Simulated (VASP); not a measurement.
A run of VASP 6.6.1 is set up as follows.

The input INCAR:

```
SYSTEM = Mo2H5
PREC     = Accurate       ! precision mode
ENCUT    = 500            ! plane-wave cutoff, eV
EDIFF    = 1E-7           ! SCF threshold, eV
ISMEAR   = 0              ! smearing method
SIGMA    = 0.1            ! smearing width, eV
LREAL    = .FALSE.        ! projectors in reciprocal space
LASPH    = .TRUE.         ! aspherical terms in the spheres
NELM     = 120            ! most SCF steps
ALGO     = Normal         ! electronic algorithm
ISIF     = 3              ! what is computed and relaxed
LWAVE    = .FALSE.        ! write WAVECAR
LCHARG   = .FALSE.        ! write CHGCAR
GGA      = PE             ! functional
IBRION   = 2              ! ionic algorithm
NSW      = 90             ! ionic steps
EDIFFG   = -0.04          ! ionic threshold
GGA_COMPAT= .FALSE.      
NELMIN   = 4
```

The input KPOINTS:

```
Automatic mesh
0
G
  4 4 4
  0 0 0
```

POSCAR

```
Mo2H5
1.0
    0.0000000000      3.2779836500      3.2779836500
    3.2779836500      0.0000000000      3.2779836500
    3.2779836500      3.2779836500      0.0000000000
H Mo
5 2
Direct
    0.6899677800      0.6899677800      0.6899677800
    0.6899677800      0.6899677800      0.9300966600
    0.6899677800      0.9300966600      0.6899677800
    0.9300966600      0.6899677800      0.6899677800
    0.5000000000      0.5000000000      0.5000000000
    0.0000000000      0.0000000000      0.0000000000
    0.2500000000      0.2500000000      0.2500000000
```

Potentials or basis: VASP PAW PBE potentials, release 64 (H, Mo_sv).

The run is started by

```bash
$ cat potpaw_PBE.64/H/POTCAR potpaw_PBE.64/Mo_sv/POTCAR > POTCAR
$ mpirun -np 1 vasp_std > vasp.out
```

Question: Predict the relaxed cell.

Answer: a = 4.118 Å, b = 4.118 Å, c = 4.118 Å, α = 60.00°, β = 60.00°, γ = 60.00°.

Question: Predict the space group after relaxing (to 0.1 Å).

Answer: F-43m (No. 216).

Question: Estimate the relaxed volume.

Answer: 7.05 Å³/atom.

Question: Estimate the band gap on the k mesh.

Answer: Zero (an odd number of electrons rules out a gap without spin polarisation).

Final structure:
```
CELL_PARAMETERS angstrom
0.00000 2.91194 2.91194
2.91194 0.00000 2.91194
2.91194 2.91194 0.00000
ATOMIC_POSITIONS crystal
H 0.62804 0.62804 0.62804
H 0.62804 0.62804 0.11587
H 0.62804 0.11587 0.62804
H 0.11587 0.62804 0.62804
H 0.50000 0.50000 0.50000
Mo 0.00000 0.00000 0.00000
Mo 0.25000 0.25000 0.25000
```

Caveat: the k points lie up to 0.47 Å⁻¹ apart in the final cell, too coarse for converged energies and pressures of a metal; the volume moved by over 15 % at a fixed basis, so the end points are rough; an odd number of electrons without spin polarisation forces a metal; a magnetic or distorted state may lie lower.

Cost: the PBE cell relaxation behind this (7 atoms in its input) needed 4.5 min (wall time) on one MPI rank of Intel Xeon (Emerald Rapids). The host was shared, so the time is rough.
